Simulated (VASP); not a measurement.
# Ga9As8 (a cell with a defect) in VASP: single point with PBE

Aim: the single point of Ga9As8 (a cell with a defect) with PBE.

All numbers are computed with VASP 6.6.1; they aren't measurements. Logs are shortened: lines on timing, memory, paths and dates and some standing lists are left out, and cuts for length are marked.

## Step 1: The cell of the first run

The cell holds a defect, 17 atoms: a = 8.132 Å, b = 8.132 Å, c = 8.132 Å, α = 60.00°, β = 60.00°, γ = 60.00°.

## Step 2: Single point, PBE

Contents of INCAR:

```
SYSTEM = Ga9As8
  PREC = Accurate
  ENCUT = 520
  EDIFF = 1E-7
  ISMEAR = -1
  SIGMA = 0.15
  LREAL = Auto
  LASPH = .True.
  NELM = 100
  ALGO = Normal
  ISIF = 2
  LWAVE = .False.
  LCHARG = .False.
  GGA = PE
  NBANDS = 92
```

Contents of KPOINTS:

```
Automatic mesh
0
Gamma
  2 2 2
  0 0 0
```

Contents of POSCAR:

```
Ga9As8
1.0
    0.0000000000      5.7501820000      5.7501820000
    5.7501820000      0.0000000000      5.7501820000
    5.7501820000      5.7501820000      0.0000000000
Ga As
9 8
Direct
   -0.0072070725      0.0071234704     -0.0070470152
   -0.0065604248      0.0066412519      0.5064798847
    0.0006306704      0.5010592057     -0.0023328710
   -0.0064372575      0.4935540094      0.5063554652
    0.5071283381      0.0071211058     -0.0070445714
    0.4997933870     -0.0003513957      0.5007688038
    0.5070407466      0.4928759814     -0.0069573696
    0.5065243843      0.4935576711      0.5063518612
    0.2510179779      0.7518135119      0.2461280638
    0.1217505571      0.1344905406      0.1220104419
    0.1283856649      0.1240333768      0.6236316653
    0.1219043535      0.6218356946      0.1221015713
    0.1227772533      0.6227678819      0.6316777547
    0.6235622352      0.1236155312      0.1292586251
    0.6239492440      0.1240358157      0.6236329459
    0.6341484779      0.6218404040      0.1221041713
    0.6240299645      0.6282581432      0.6236794731
```

Potentials or basis: VASP PAW PBE potentials, release 64 (Ga_d, As).

Command:

```
cat potpaw_PBE.64/Ga_d/POTCAR potpaw_PBE.64/As/POTCAR > POTCAR
mpirun -np 1 vasp_std > vasp.out
```

OUTCAR:

```text
SYSTEM = Ga9As8
   PREC = Accurate
   ENCUT = 520
   EDIFF = 1E-7
   ISMEAR = -1
   LREAL = Auto
   LASPH = .True.
   NELM = 100
   ISIF = 2
   GGA = PE

 ion  position               nearest neighbor table
   1  0.993  0.007  0.993-  14 2.45  11 2.45  12 2.56  10 2.56
   2  0.993  0.007  0.506-  11 2.45  15 2.45  13 2.55  10 2.55
   3  0.001  0.501  0.998-  13 2.43  16 2.43  12 2.43  10 2.43
   4  0.994  0.494  0.506-  11 2.45  17 2.45  13 2.55  12 2.55
   5  0.507  0.007  0.993-  14 2.45  15 2.45  16 2.56  10 2.56
   6  0.500  1.000  0.501-  17 2.47  15 2.47  11 2.47  14 2.47
   7  0.507  0.493  0.993-  14 2.45  17 2.45  16 2.56  12 2.56
   8  0.507  0.494  0.506-  15 2.45  17 2.45  13 2.55  16 2.55
   9  0.251  0.752  0.246-  10 2.54  12 2.54  16 2.54  13 2.56
  10  0.122  0.134  0.122-   3 2.43   9 2.54   2 2.55   5 2.56   1 2.56
  11  0.128  0.124  0.624-   1 2.45   2 2.45   4 2.45   6 2.47
  12  0.122  0.622  0.122-   3 2.43   9 2.54   4 2.55   7 2.56   1 2.56
  13  0.123  0.623  0.632-   3 2.43   8 2.55   4 2.55   2 2.55   9 2.56
  14  0.624  0.124  0.129-   1 2.45   5 2.45   7 2.45   6 2.47
  15  0.624  0.124  0.624-   5 2.45   2 2.45   8 2.45   6 2.47
  16  0.634  0.622  0.122-   3 2.43   9 2.54   8 2.55   7 2.56   5 2.56
  17  0.624  0.628  0.624-   7 2.45   4 2.45   8 2.45   6 2.47

  LATTYP: Found a face centered cubic cell.
 ALAT       =    11.5003640000

  Lattice vectors:

 A1 = (   0.0000000000,   5.7501820000,   5.7501820000)
 A2 = (   5.7501820000,   0.0000000000,   5.7501820000)
 A3 = (   5.7501820000,   5.7501820000,   0.0000000000)

Analysis of symmetry for initial positions (statically):
=====================================================================
 Subroutine PRICEL returns:
 Original cell was already a primitive cell.

 Routine SETGRP: Setting up the symmetry group for a
 face centered cubic supercell.

 Subroutine GETGRP returns: Found  1 space group operations
 (whereof  1 operations were pure point group operations)
 out of a pool of 48 trial point group operations.

The static configuration has the point symmetry C_1 .

Analysis of symmetry for dynamics (positions and initial velocities):
=====================================================================
 Subroutine PRICEL returns:
 Original cell was already a primitive cell.

 Routine SETGRP: Setting up the symmetry group for a
 face centered cubic supercell.

 Subroutine GETGRP returns: Found  1 space group operations
 (whereof  1 operations were pure point group operations)
 out of a pool of 48 trial point group operations.

The dynamic configuration has the point symmetry C_1 .

 Subroutine INISYM returns: Found  1 space group operations
 (whereof  1 operations are pure point group operations),
 and found     1 'primitive' translations

----------------------------------------------------------------------------------------

                                     Primitive cell

  volume of cell :     380.2549

  direct lattice vectors                    reciprocal lattice vectors
     0.000000000  5.750182000  5.750182000    -0.086953769  0.086953769  0.086953769
     5.750182000  0.000000000  5.750182000     0.086953769 -0.086953769  0.086953769
     5.750182000  5.750182000  0.000000000     0.086953769  0.086953769 -0.086953769

  length of vectors
     8.131985371  8.131985371  8.131985371     0.150608347  0.150608347  0.150608347

  position of ions in fractional coordinates (direct lattice)
     0.992792927  0.007123470  0.992952985
     0.993439575  0.006641252  0.506479885
     0.000630670  0.501059206  0.997667129
     0.993562743  0.493554009  0.506355465
     0.507128338  0.007121106  0.992955429
     0.499793387  0.999648604  0.500768804
[... 9 lines left out ...]
     0.634148478  0.621840404  0.122104171
     0.624029964  0.628258143  0.623679473

  ion indices of the primitive-cell ions
   primitive index   ion index
                 1           1
                 2           2
                 3           3
                 4           4
                 5           5
                 6           6
[... 9 lines left out ...]
                16          16
                17          17

----------------------------------------------------------------------------------------

 KPOINTS: Automatic mesh

Automatic generation of k-mesh.
 Grid dimensions read from file:
 generate k-points for:    2    2    2

 Generating k-lattice:

  Cartesian coordinates                     Fractional coordinates (reciprocal lattice)
    -0.043476885  0.043476885  0.043476885     0.500000000  0.000000000  0.000000000
     0.043476885 -0.043476885  0.043476885     0.000000000  0.500000000  0.000000000
     0.043476885  0.043476885 -0.043476885     0.000000000  0.000000000  0.500000000

  Length of vectors
     0.075304173  0.075304173  0.075304173

  Shift w.r.t. Gamma in fractional coordinates (k-lattice)
     0.000000000  0.000000000  0.000000000

 Subroutine IBZKPT returns following result:
 ===========================================

 Found      8 irreducible k-points:

 Following reciprocal coordinates:
            Coordinates               Weight
  0.000000  0.000000  0.000000      1.000000
  0.500000  0.000000  0.000000      1.000000
  0.000000  0.500000  0.000000      1.000000
  0.000000  0.000000  0.500000      1.000000
  0.500000  0.500000  0.500000      1.000000
  0.500000  0.500000  0.000000      1.000000
  0.000000  0.500000  0.500000      1.000000
  0.500000  0.000000  0.500000      1.000000
   k-points           NKPTS =      8   k-points in BZ     NKDIM =      8   number of bands    NBANDS=     92
   number of dos      NEDOS =    301   number of ions     NIONS =     17
   total plane-waves  NPLWV = 216000
   dimension x,y,z NGX =    60 NGY =   60 NGZ =   60
   dimension x,y,z NGXF=   120 NGYF=  120 NGZF=  120
   ions per type =               9   8
   NGX,Y,Z   is equivalent  to a cutoff of  12.27, 12.27, 12.27 a.u.
   NGXF,Y,Z  is equivalent  to a cutoff of  24.53, 24.53, 24.53 a.u.
 SYSTEM =  Ga9As8
   PREC   = accura    normal or accurate (medium, high low for compatibility)
   ISTART =      0    job   : 0-new  1-cont  2-samecut
   ICHARG =      2    charge: 1-file 2-atom 10-const
   ISPIN  =      1    spin polarized calculation?
   LNONCOLLINEAR =      F non collinear calculations
   LSORBIT =      F    spin-orbit coupling
   LASPH  =      T    aspherical Exc in radial PAW
   ENCUT  =  520.0 eV  38.22 Ry    6.18 a.u.  15.12 15.12 15.12*2*pi/ulx,y,z
   NELM   =    100;   NELMIN=  2; NELMDL= -5     # of ELM steps
   EDIFF  = 0.1E-06   stopping-criterion for ELM
   LREAL  =      T    real-space projection
   EDIFFG = 0.1E-05   stopping-criterion for IOM
   NSW    =      0    number of steps for IOM
   IBRION =     -1    ionic relax: 0-MD 1-quasi-New 2-CG
   NFREE  =      0    steps in history (QN), initial steepest desc. (CG)
   ISIF   =      2    stress and relaxation
   ISYM   =      2    0-nonsym 1-usesym 2-fastsym
   POTIM  = 0.5000    time-step for ionic-motion
   TEBEG  =    0.0;   TEEND  =   0.0 temperature during run
   PSTRESS=    0.0 pullay stress
   NELECT =     157.0000    total number of electrons
   NUPDOWN=      -1.0000    fix difference up-down
   EMIN   =  10.00;   EMAX   =-10.00  energy-range for DOS
   EFERMI =   0.00;   METHOD = LEGACY
   ISMEAR =    -1;   SIGMA  =   0.15  broadening in eV -4-tet -1-fermi 0-gaus
   EFERMI_NEDOS =   21; number of points for ismear=-14 and -15
   IALGO  =     38    algorithm
   IMIX   =      4    mixing-type and parameters
     AMIX     =   0.40;   BMIX     =  1.00
     AMIX_MAG =   1.60;   BMIX_MAG =  1.00
  volume/ion in A,a.u.               =      22.37       150.95
  Fermi-wavevector in a.u.,A,eV,Ry     =   1.219036  2.303644 20.218914  1.486048
  Thomas-Fermi vector in A             =   2.354302
   LORBIT       =      0    0 simple, 1 ext, 2 COOP (PROOUT), +10 PAW based schemes
   GGA     = PE    functional components
   LHFCALC =     F    Hartree Fock is set to
   AEXX    =    0.0000 exact exchange contribution
   IVDW    =     0    specifies the selected vdW correction
   LEPSILON=     F    determine dielectric tensor
   LRPA    =     F    only Hartree local field effects (RPA)
 non-spin polarized calculation
  energy-cutoff  :      520.00
  volume of cell :      380.25
 maximum number of plane-waves:     10272
   NGX = 31   NGY = 31   NGZ = 31

 number of electron     156.9999965 magnetization

 Free energy of the ion-electron system (eV)
  ---------------------------------------------------
  ext. energy  EPLUGINS =         0.00000000
  ---------------------------------------------------
  free energy    TOTEN  =       -65.78312860 eV

  energy without entropy =      -65.51713674  energy(sigma->0) =      -65.65013267

 E-fermi :   4.6846     XC(G=0):  -9.6417

 val. band max:        4.6788694325   @ k =   0.0000   0.0000   0.0000
 cond. band min:       4.8195495388   @ k =   0.0000   0.0000   0.5000
 fundamental gap:      0.1406801063
 Fermi energy:         4.6846087815

 k-point     1 :       0.0000    0.0000    0.0000
  band No.  band energies     occupation
      1     -10.8839      2.00000
      2     -10.8835      2.00000
      3     -10.8834      2.00000
      4     -10.8477      2.00000
      5     -10.8475      2.00000
      6     -10.8475      2.00000
[... 82 lines left out ...]
     89       6.9066      0.00000
     90       6.9083      0.00000

 k-point     2 :       0.5000    0.0000    0.0000
  band No.  band energies     occupation
      1     -10.8700      2.00000
      2     -10.8693      2.00000
      3     -10.8689      2.00000
      4     -10.8546      2.00000
      5     -10.8545      2.00000
      6     -10.8435      2.00000
[... 547 lines left out ...]
     89       8.0238      0.00000
     90       8.1593      0.00000

 k-point     8 :       0.5000    0.0000    0.5000
  band No.  band energies     occupation
      1     -10.8662      2.00000
      2     -10.8662      2.00000
      3     -10.8588      2.00000
      4     -10.8553      2.00000
      5     -10.8516      2.00000
      6     -10.8513      2.00000
[... 82 lines left out ...]
     89       8.0278      0.00000
     90       8.1594      0.00000
 [bands above 90 left out]

------------------------ aborting loop because EDIFF is reached ----------------------------------------

  FORCE on cell =-STRESS in cart. coord.  units (eV):
  Direction    XX          YY          ZZ          XY          YZ          ZX
  --------------------------------------------------------------------------------------
  -------------------------------------------------------------------------------------
  Total       13.6850657     13.6830015     13.6830655     -0.0189892      0.0118481      0.0196438
  in kB       57.6610707     57.6523730     57.6526429     -0.0800095      0.0499212      0.0827678
  external PRESSURE =      57.6553622 kB  Pullay stress =       0.0000000 kB

 VOLUME and BASIS-vectors are now :
 -----------------------------------------------------------------------------
  energy-cutoff  :      520.00
  volume of cell :      380.25
      direct lattice vectors                 reciprocal lattice vectors
     0.000000000  5.750182000  5.750182000    -0.086953769  0.086953769  0.086953769
     5.750182000  0.000000000  5.750182000     0.086953769 -0.086953769  0.086953769
     5.750182000  5.750182000  0.000000000     0.086953769  0.086953769 -0.086953769

 POSITION                                       TOTAL-FORCE (eV/Angst)
 -----------------------------------------------------------------------------------
      5.75062     11.41840      5.74970         0.001874      0.029777      0.001658
      2.95054      8.62481      5.75065        -0.012923     -0.011409      0.011341
      8.61795      5.74039      2.88481         0.005647      0.008342     -0.008223
      5.74966      8.62480      8.55119        -0.009608     -0.009684      0.010276
      5.75062      8.62575      2.95703         0.001871     -0.001715     -0.029690
      8.62767      5.75341      8.62206        -0.000488     -0.001212      0.001186
[... 9 lines left out ...]
      4.27782      4.34859      7.22216        -0.037834      0.017465      0.042259
      7.19887      7.17456      7.20088        -0.011006      0.012803     -0.012747
 -----------------------------------------------------------------------------------
    total drift:                                0.007821      0.012105     -0.012220

  FREE ENERGIE OF THE ION-ELECTRON SYSTEM (eV)
  ---------------------------------------------------
  free  energy   TOTEN  =       -65.7831286024 eV

  energy  without entropy=      -65.5171367411  energy(sigma->0) =      -65.65013267
```

Wall time 7.7 min (1 thread of Intel Xeon Platinum 8488C (Sapphire Rapids), shared host); peak memory 0.56 GiB.

What came out:

```
Free energy            : -65.7831 eV
Pressure               : 5.8 GPa
Largest force          : 0.060 eV/Å
Band gap on the k mesh : zero (an odd number of electrons rules out a gap without spin polarisation)
```

Forces in eV/Å, atoms in the order of the input:
```
Ga   0.002  0.030  0.002
Ga  -0.013 -0.011  0.011
Ga   0.006  0.008 -0.008
Ga  -0.010 -0.010  0.010
Ga   0.002 -0.002 -0.030
Ga   0.000 -0.001  0.001
Ga   0.027  0.000  0.000
Ga  -0.010 -0.010  0.009
Ga   0.021  0.032 -0.032
As   0.020 -0.040  0.040
As   0.013 -0.009 -0.014
As  -0.038 -0.042 -0.017
As   0.024  0.021 -0.021
As  -0.009 -0.009  0.009
As   0.013  0.014  0.009
As  -0.038  0.017  0.042
As  -0.011  0.013 -0.013
```

Caveat: the k points lie up to 0.47 Å⁻¹ apart, too coarse for converged energies and pressures of a metal; an odd number of electrons without spin polarisation forces a metal; a magnetic or distorted state may lie lower.

The gap in the log of VASP goes by the Fermi energy; the results here count the filled bands.